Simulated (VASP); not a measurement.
A run of VASP 6.6.1 is set up as follows.

INCAR

```
  PREC = Accurate
  ENCUT = 520
  EDIFF = 1E-7
  ISMEAR = 0
  SIGMA = 0.1
  LREAL = F
  LASPH = T
  NELM = 80
  ALGO = Normal
  ISIF = 2
  LWAVE = F
  LCHARG = T
  LDIPOL = T
  IDIPOL = 3
  DIPOL = 0.5 0.5 0.462
  LELF = T
  LVHAR = T
  LVACPOTAV = T
  NBANDS = 46
```

KPOINTS

```
Automatic mesh
0
Gamma
  7 7 1
```

Contents of POSCAR:

```
Ge5H3
1.0
    3.9752274049      0.0000000000      0.0000000000
    0.0000000000      3.9752274049      0.0000000000
    0.0000000000      0.0000000000     25.5341125095
H Ge
3 5
Direct
    0.5000000000      0.8245273461      0.3328880139
    0.5000000000      0.1754726539      0.3328880139
    0.5000000000      0.5000000000      0.6444559678
    0.5000000000      0.5000000000      0.3686163753
    0.0000000000      0.5000000000      0.4236586301
    0.0000000000      0.0000000000      0.4783879137
    0.5000000000      0.0000000000      0.5344702661
    0.5000000000      0.5000000000      0.5843954645
```

Potentials or basis: VASP PAW LDA potentials, release 64 (H, Ge_d).

Command:

```console
$ cat potpaw_LDA.64/H/POTCAR potpaw_LDA.64/Ge_d/POTCAR > POTCAR
$ mpirun -np 1 vasp_std > vasp.out
```

Predict the work function of the upper face.

4.40 eV.

Predict the band gap on the k mesh.

zero (an odd number of electrons rules out a gap without spin polarisation).

Estimate the work function of the lower face.

4.36 eV.

Forces on the atoms (eV/Å):
```
H    0.000 -0.514  0.234
H    0.000  0.514  0.234
H    0.000  0.000  0.026
Ge   0.000  0.000 -0.235
Ge   0.000  0.000 -0.253
Ge   0.000  0.000  0.009
Ge   0.000  0.000 -0.013
Ge   0.000  0.000 -0.002
```

Caveat: an odd number of electrons without spin polarisation forces a metal; a magnetic or distorted state may lie lower.

Time and hardware: the LDA single point behind this (8 atoms in its input) took 4.9 min of wall time on one MPI rank of Intel Xeon 6975P-C (Granite Rapids). The host was shared, so the time is rough.
